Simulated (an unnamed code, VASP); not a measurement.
La3Pb: VASP beside the unnamed code

File INCAR:

```
SYSTEM = La3Pb
PREC = Accurate ; ENCUT = 520
EDIFF = 1E-6 ; ISMEAR = 1
SIGMA = 0.1 ; LREAL = .False.
LASPH = .True. ; NELM = 60
ALGO = Normal ; ISIF = 2
LWAVE = .False. ; LCHARG = .False.
NBANDS = 32
```

KPOINTS

```
Automatic mesh
0
Gamma
  3 3 3
  0 0 0
```

Contents of POSCAR:

```
La3Pb
1.0
    5.1003809190      0.0396536894     -0.0183493155
    0.0396536894      5.0396924050      0.1116233386
   -0.0183493155      0.1116233386      5.0569535402
La Pb
3 1
Direct
    0.4762900000      0.5307600000      0.9932300000
    0.5172000000      0.9992900000      0.4976500000
    0.0268500000      0.4918600000      0.5118100000
    0.9739500000      0.0021900000      0.0210400000
```

Input for the unnamed code:

```yaml
crystal:
  lattice:
    - [5.100380919030846, 0.03965368935915982, -0.018349315468815647]
    - [0.03965368935915982, 5.0396924050292515, 0.11162333855104883]
    - [-0.018349315468815647, 0.11162333855104883, 5.056953540200951]
  atoms:
    - { symbol: La, position: [0.47629, 0.53076, 0.99323] }
    - { symbol: La, position: [0.5172, 0.99929, 0.49765] }
    - { symbol: La, position: [0.02685, 0.49186, 0.51181] }
    - { symbol: Pb, position: [0.97395, 0.00219, 0.02104] }
basis:
  ecutwfc: 540.0
  xc_grid: 2
kpoints:
  mp_grid:
    grid: [3, 3, 3]
hamiltonian:
  xc: lda
scf:
  convergence:
    dr2_threshold: 1.0e-09
  occupations:
    method: cold
output:
  forces: true
  stress: true
```

Alike in both runs: task single point; functional LDA; k mesh 3 × 3 × 3; no spin polarisation.

```csv
,VASP,unnamed code
version,VASP 6.6.1,unnamed code
potentials or method,"VASP PAW LDA potentials, release 64 (La, Pb_d), cutoff 520 eV","plane waves, PAW"
occupations,"methfessel-paxton of order 1, width 0.1 eV",cold
valence electrons in the cell,47,47
```

|  | VASP | unnamed code | unnamed code less VASP |
| --- | --- | --- | --- |
| pressure (GPa) | -2.7 | -2.6 | +0.05 |
| traceless stress, the component that is largest in VASP (GPa) | -0.58 | -0.62 | -0.036 |
| rms of the force components (eV/Å) | 0.245 | 0.251 | +0.0055 |

LDA's correlation is that of Perdew and Zunger in VASP and of Perdew and Wang (1992) in the unnamed code. Atom by atom the forces differ by 0.008 eV/Å (rms over components). The unnamed code's warnings: stress scf threshold loose.

The k mesh is coarse, so the values compare programs but aren't converged. Neither program's run includes spin-orbit coupling.
